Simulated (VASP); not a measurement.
Crystal: PbS.

```
Pb S
1.0
     0.00000    3.21427    3.21427
     3.21427    0.00000    3.21427
     3.21427    3.21427    0.00000
Pb S
1 1
Direct
  0.00000 0.00000 0.00000
  0.75000 0.75000 0.75000
```

This cell differs from its parent crystal: Sn replaced by Pb, lengths x 1.017, strained.

Base run:

```yaml
Program: VASP 6.6.1
Functional: PBEsol
Potentials_or_basis: VASP PAW PBE potentials, release 64 (Pb_d, S)
Cutoff: 500 eV
k_mesh: 6 × 6 × 6
Occupations: gaussian, width 0.1 eV
Spin: no spin polarisation
```

Its results: band gap on the k mesh 0.62 eV (least direct gap 1.06 eV); pressure 2.3 GPa.

Task: The run is repeated on the same cell with these changes: k mesh from 6 × 6 × 6 to 8 × 8 × 8; occupations from gaussian, width 0.1 eV to gaussian, width 0.02 eV. What comes out?

Result: Band gap on the k mesh 0.48 eV (least direct gap 1.06 eV); pressure 2.3 GPa.

Caveats: the PAW data sets were made with another functional, which shifts forces and pressure a little; spin-orbit coupling is left out, which moves the levels of the heavy elements.

A k mesh can miss the band edges.

Cost: of two timed runs behind this (PBEsol single point; inputs of 2 atoms), the shorter needed 17 s of wall time and the longer 30 s, on one MPI rank of AMD EPYC 7R13 (Zen 3). Launch command: `mpirun -np 1 vasp_std > vasp.out`. The hosts were shared, so the times are rough.
